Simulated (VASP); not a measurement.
Wanted: the native input for a VASP 6.6.1 run.

```
Task                   : relaxation of cell and atoms
Functional             : PBE
Potentials or basis    : VASP PAW PBE potentials, release 64 (Zn, Se)
Cutoff                 : 600 eV
k mesh                 : 16 × 16 × 16
Occupations            : fermi-dirac, width 0.1 eV
Spin                   : no spin polarisation
Target pressure        : 100 GPa
Dipole correction      : no
Further INCAR settings : ALGO = Normal; EDIFF = 1e-06; IBRION = 2; EDIFFG = -0.005; NSW = 60; ISIF = 3
```

The structure of ZnSe (CsCl type) lies in POSCAR:

```
ZnSe
1.0
    2.8565807202      0.0000000000      0.0000000000
    0.0000000000      2.8565807202      0.0000000000
    0.0000000000      0.0000000000      2.8565807202
Zn Se
1 1
Direct
    0.0000000000      0.0000000000      0.0000000000
    0.5000000000      0.5000000000      0.5000000000
```

These files were run (other wordings do the same):

INCAR

```
PREC = Accurate
ENCUT = 600
EDIFF = 1E-6
ISMEAR = -1
SIGMA = 0.1
LREAL = False
LASPH = True
NELM = 60
ALGO = Normal
ISIF = 3
LWAVE = False
LCHARG = False
GGA = PE
IBRION = 2
NSW = 60
EDIFFG = -0.005
PSTRESS = 1000.0
```

KPOINTS

```
Automatic mesh
0
Gamma
  16 16 16
```

Potentials or basis: VASP PAW PBE potentials, release 64 (Zn, Se).

Run with:

```console
$ cat potpaw_PBE.64/Zn/POTCAR potpaw_PBE.64/Se/POTCAR > POTCAR
$ mpirun -np 1 vasp_std > vasp.out
```

Results of the run:

- Relaxed volume: 11.47 Å³/atom
- Relaxed cell: a = 2.841 Å, b = 2.841 Å, c = 2.841 Å, α = 90.00°, β = 90.00°, γ = 90.00°
- Space group after relaxing (to 0.1 Å): Pm-3m (No. 221)
- Energy change on relaxing (the run minimises the enthalpy): +112.6 meV/atom
- Ionic steps: 4
- Pressure after relaxing: 100.0 GPa
- Band gap on the k mesh: zero (bands 9 and 10 overlap by 3.55 eV)

Caveat: the cell is relaxed towards a set pressure, so the run minimises the enthalpy, not the energy.

Wall time 39 s on 1 thread of Intel(R) Xeon(R) 6975P-C (Granite Rapids) (shared host), peak memory 0.2 GiB.
